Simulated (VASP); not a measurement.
# Si11N16 (a cell with a defect) in VASP: a series of runs, part 2 of 4

VASP 6.6.1. Earlier steps stand in the parts before.

## (4) Single point, PBE

Input file INCAR:

```
SYSTEM = Si11N16
PREC = Accurate
ENCUT = 520
EDIFF = 1E-6
ISMEAR = -1
SIGMA = 0.01
LREAL = .False.
LASPH = .True.
NELM = 120
ALGO = Normal
ISIF = 2
LWAVE = .False.
LCHARG = .True.
GGA = PE
LELF = .True.
LVHAR = .True.
NELECT = 128.0
NBANDS = 81
GGA_COMPAT = .False.
```

Input file KPOINTS:

```
Automatic mesh
0
Gamma
  1 1 1
  0 0 0
```

Input file POSCAR:

```
Si11N16
1.0
    7.6639217100      0.0000000000      0.0000000000
   -3.8319608600      6.6371509000      0.0000000000
    0.0000000000      0.0000000000      5.8525451500
Si N
11 16
Direct
    0.2284406620      0.8246744850      0.3738998921
    0.3939711342      0.2280712045     -0.3729849056
    0.8250733939      0.5934749804      0.1263831344
    0.1812239643      0.3918688966      0.3791143756
    0.5905107911      0.7713122810      0.3753539603
    0.7805918945      0.1863612895      0.1243250554
    0.2281365353      0.8254900457      0.8825932765
    0.8170537756      0.5913737776      0.6260607831
    0.1856054381      0.4012571117      0.8718019031
    0.5885123684      0.7675056778      0.8758326281
    0.7676725536      0.1814881141      0.6259052952
    0.3313574184      0.6605248345      0.3809047078
    0.7041526664      0.3486569817      0.1252482435
    0.9620371274      0.6787799566      0.3832652192
    0.2810390222      0.9349526768      0.1281369013
    0.6749181890      0.7134428720      0.1267510085
    0.3064419582      0.2723668675      0.3906686649
    0.0453526951      0.3191871078      0.1232279259
    0.7084962785      0.0356389366      0.3767032878
    0.3311607534      0.6660475355      0.8730237647
    0.6593832720      0.3319519223      0.6223941732
    0.9611358495      0.6804836997      0.8697703084
    0.3051899981      0.9610913020      0.6295886500
    0.6711107252      0.7104488162      0.6243340130
    0.3456839390      0.3206882037      0.8573492167
    0.0250468763      0.3452139381      0.6274523145
    0.7084422988      0.0337384223      0.8739560087
```

Potentials or basis: VASP PAW PBE potentials, release 64 (Si, N).

Launch:

```bash
> cat potpaw_PBE.64/Si/POTCAR potpaw_PBE.64/N/POTCAR > POTCAR
> mpirun -np 1 vasp_gam > vasp.out
```

OUTCAR:

```text
SYSTEM = Si11N16
   PREC = Accurate
   ENCUT = 520
   EDIFF = 1E-6
   ISMEAR = -1
   LREAL = .False.
   LASPH = .True.
   NELM = 120
   ISIF = 2
   GGA = PE
   NELECT = 128.0

 ion  position               nearest neighbor table
   1  0.228  0.825  0.374-  15 1.61  23 1.75  14 1.77  12 1.79   7 2.88   7 2.98   5 3.00   3 3.05
                             2 3.07   8 3.11
   2  0.394  0.228  0.627-  17 1.65  25 1.65  21 1.78  23 1.80   4 2.90   9 2.91   8 3.04  11 3.06
                             1 3.07   7 3.07
   3  0.825  0.593  0.126-  13 1.62  22 1.76  14 1.76  16 1.80   8 2.92   8 2.93   6 2.96   7 3.04
                             1 3.05  10 3.10   5 3.11
   4  0.181  0.392  0.379-  17 1.63  18 1.75  12 1.79  26 1.80   9 2.88   2 2.90   9 2.97   5 3.03
                             6 3.05  11 3.10
   5  0.591  0.771  0.375-  12 1.73  24 1.74  16 1.74  19 1.76  10 2.92  10 2.93   1 3.00   4 3.03
                             8 3.08  11 3.10   3 3.11   6 3.12
   6  0.781  0.186  0.124-  13 1.62  18 1.76  27 1.78  19 1.78  11 2.92  11 2.94   3 2.96   4 3.05
                             9 3.07   5 3.12  10 3.14
   7  0.228  0.825  0.883-  15 1.61  23 1.73  20 1.76  22 1.78   1 2.88   1 2.98  10 3.01   3 3.04
                             2 3.07   9 3.10   8 3.12
   8  0.817  0.591  0.626-  14 1.72  22 1.72  21 1.74  24 1.76   3 2.92   3 2.93  11 2.97   2 3.04
                            10 3.06   5 3.08   1 3.11   7 3.12
   9  0.186  0.401  0.872-  25 1.63  18 1.74  20 1.76  26 1.79   4 2.88   2 2.91  10 2.96   4 2.97
[... 7 lines left out ...]
  14  0.962  0.679  0.383-   8 1.72   3 1.76   1 1.77
  15  0.281  0.935  0.128-   7 1.61   1 1.61
  16  0.675  0.713  0.127-   5 1.74  10 1.74   3 1.80
  17  0.306  0.272  0.391-   4 1.63   2 1.65
  18  0.045  0.319  0.123-   9 1.74   4 1.75   6 1.76
  19  0.708  0.036  0.377-  11 1.75   5 1.76   6 1.78
  20  0.331  0.666  0.873-  10 1.72   7 1.76   9 1.76
  21  0.659  0.332  0.622-  11 1.73   8 1.74   2 1.78
  22  0.961  0.680  0.870-   8 1.72   3 1.76   7 1.78
  23  0.305  0.961  0.630-   7 1.73   1 1.75   2 1.80
  24  0.671  0.710  0.624-   5 1.74  10 1.74   8 1.76
  25  0.346  0.321  0.857-   9 1.63   2 1.65
  26  0.025  0.345  0.627-  11 1.73   9 1.79   4 1.80
  27  0.708  0.034  0.874-  11 1.76  10 1.77   6 1.78

  LATTYP: Found a hexagonal cell.
 ALAT       =     7.6639217100
 C/A-ratio  =     0.7636488695

  Lattice vectors:

[... 186 lines left out ...]
   LRPA    =     F    only Hartree local field effects (RPA)
 non-spin polarized calculation
  energy-cutoff  :      520.00
  volume of cell :      297.70
 maximum number of plane-waves:      3992
 NGX is ok and might be reduce to    60
   NGX = 29   NGY = 29   NGZ = 21

 number of electron     128.0000003 magnetization

 Free energy of the ion-electron system (eV)
  ---------------------------------------------------
  ext. energy  EPLUGINS =         0.00000000
  ---------------------------------------------------
  free energy    TOTEN  =      -184.19293540 eV

  energy without entropy =     -184.19293540  energy(sigma->0) =     -184.19293540

 E-fermi :   7.1725     XC(G=0): -10.6296

 val. band max:        6.9186487761   @ k =   0.0000   0.0000   0.0000
 cond. band min:       9.6282666239   @ k =   0.0000   0.0000   0.0000
 fundamental gap:      2.7096178478
 Fermi energy:         7.1725094486

 k-point     1 :       0.0000    0.0000    0.0000
  band No.  band energies     occupation
      1     -12.4311      2.00000
      2     -11.1044      2.00000
      3     -10.8360      2.00000
      4     -10.3882      2.00000
      5     -10.0396      2.00000
      6     -10.0241      2.00000
[... 68 lines left out ...]
     75      12.5338      0.00000
     76      12.7177      0.00000
 [bands above 76 left out]

------------------------ aborting loop because EDIFF is reached ----------------------------------------

  FORCE on cell =-STRESS in cart. coord.  units (eV):
  Direction    XX          YY          ZZ          XY          YZ          ZX
  --------------------------------------------------------------------------------------
  -------------------------------------------------------------------------------------
  Total       44.4079105     37.0582981     67.4112893     -2.5267922     -0.7241696     -0.4231796
  in kB      238.9975217    199.4428764    362.7986745    -13.5988626     -3.8973852     -2.2774968
  external PRESSURE =     267.0796909 kB  Pullay stress =       0.0000000 kB

 VOLUME and BASIS-vectors are now :
 -----------------------------------------------------------------------------
  energy-cutoff  :      520.00
  volume of cell :      297.70
      direct lattice vectors                 reciprocal lattice vectors
     7.663921710  0.000000000  0.000000000     0.130481500  0.075333529  0.000000000
    -3.831960860  6.637150900  0.000000000     0.000000000  0.150667058  0.000000000
     0.000000000  0.000000000  5.852545150     0.000000000  0.000000000  0.170865833

 POSITION                                       TOTAL-FORCE (eV/Angst)
 -----------------------------------------------------------------------------------
     -1.40937      5.47349      2.18827        -0.008290     -0.003043      0.017017
      2.14540      1.51374      3.66963         0.034424     -0.010329     -0.001599
      4.04912      3.93898      0.73966        -0.012504      0.030266     -0.000476
     -0.11274      2.60089      2.21878        -0.028864      0.015672     -0.011657
      1.56999      5.11932      2.19678         0.015515      0.000352      0.003685
      5.26827      1.23691      0.72762         0.010035     -0.026784     -0.000852
[... 19 lines left out ...]
     -1.13089      2.29124      3.67219         0.012000      0.003587      0.001564
      5.30016      0.22393      5.11487         0.000577      0.003492      0.004041
 -----------------------------------------------------------------------------------
    total drift:                               -0.000055     -0.000031      0.000306

  FREE ENERGIE OF THE ION-ELECTRON SYSTEM (eV)
  ---------------------------------------------------
  free  energy   TOTEN  =      -184.1929354033 eV

  energy  without entropy=     -184.1929354033  energy(sigma->0) =     -184.19293540
```

OSZICAR:

```text
N       E                     dE             d eps       ncg     rms          rms(c)
DAV:   1     0.117283402423E+04    0.11728E+04   -0.71603E+04   162   0.154E+03
DAV:   2    -0.101163630223E+03   -0.12740E+04   -0.11938E+04   236   0.354E+02
DAV:   3    -0.222562332059E+03   -0.12140E+03   -0.12014E+03   196   0.118E+02
DAV:   4    -0.225895939671E+03   -0.33336E+01   -0.33234E+01   196   0.216E+01
DAV:   5    -0.225998239668E+03   -0.10230E+00   -0.10224E+00   196   0.349E+00    0.432E+01
DAV:   6    -0.184568003687E+03    0.41430E+02   -0.16278E+02   188   0.392E+01    0.187E+01
DAV:   7    -0.184448049190E+03    0.11995E+00   -0.10006E+01   204   0.109E+01    0.953E+00
DAV:   8    -0.184217360357E+03    0.23069E+00   -0.12675E+00   188   0.392E+00    0.368E+00
DAV:   9    -0.184178932578E+03    0.38428E-01   -0.20673E-01   188   0.217E+00    0.813E-01
DAV:  10    -0.184189496223E+03   -0.10564E-01   -0.96303E-02   196   0.105E+00    0.534E-01
DAV:  11    -0.184190990864E+03   -0.14946E-02   -0.13512E-02   188   0.471E-01    0.250E-01
DAV:  12    -0.184192613540E+03   -0.16227E-02   -0.35380E-03   180   0.222E-01    0.667E-02
DAV:  13    -0.184192884239E+03   -0.27070E-03   -0.47884E-04   188   0.822E-02    0.390E-02
DAV:  14    -0.184192914867E+03   -0.30628E-04   -0.10167E-04   196   0.383E-02    0.150E-02
DAV:  15    -0.184192930184E+03   -0.15317E-04   -0.26213E-05   188   0.194E-02    0.904E-03
DAV:  16    -0.184192934702E+03   -0.45181E-05   -0.45248E-06   164   0.789E-03    0.460E-03
DAV:  17    -0.184192935403E+03   -0.70141E-06   -0.19845E-06   148   0.562E-03
   1 F= -.18419294E+03 E0= -.18419294E+03  d E =-.498169E-11
```

Wall time 69 s (1 thread of Intel Xeon (Emerald Rapids), shared host); peak memory 0.39 GiB.

Results:

```
Free energy   : -184.1929 eV
Largest force : 0.036 eV/Å
```

Forces on the atoms (eV/Å):
```
Si  -0.008 -0.003  0.017
Si   0.034 -0.010 -0.002
Si  -0.013  0.030  0.000
Si  -0.029  0.016 -0.012
Si   0.016  0.000  0.004
Si   0.010 -0.027 -0.001
Si  -0.006 -0.005 -0.016
Si  -0.011  0.006  0.000
Si  -0.030  0.013  0.012
Si   0.014  0.003 -0.003
Si  -0.004 -0.007 -0.001
N   -0.015 -0.006  0.003
N    0.001 -0.004  0.002
N    0.009  0.004  0.000
N    0.005  0.000 -0.004
N    0.005  0.000 -0.002
N    0.018 -0.008  0.015
N   -0.002  0.008 -0.003
N    0.000  0.004 -0.003
N   -0.018 -0.005 -0.004
N   -0.016 -0.013  0.001
N    0.010  0.005  0.000
N   -0.002  0.000  0.002
N    0.001 -0.001  0.002
N    0.019 -0.006 -0.012
N    0.012  0.004  0.002
N    0.001  0.003  0.004
```

Caveat: the k points lie up to 1.07 Å⁻¹ apart, too coarse for converged energies, forces and pressures; the cell carries a net charge on a neutralising background, which shifts energy and pressure; the cell is charged against a uniform background, so pressure and absolute levels hang on convention.

(Part 2 of 4 ends here.)
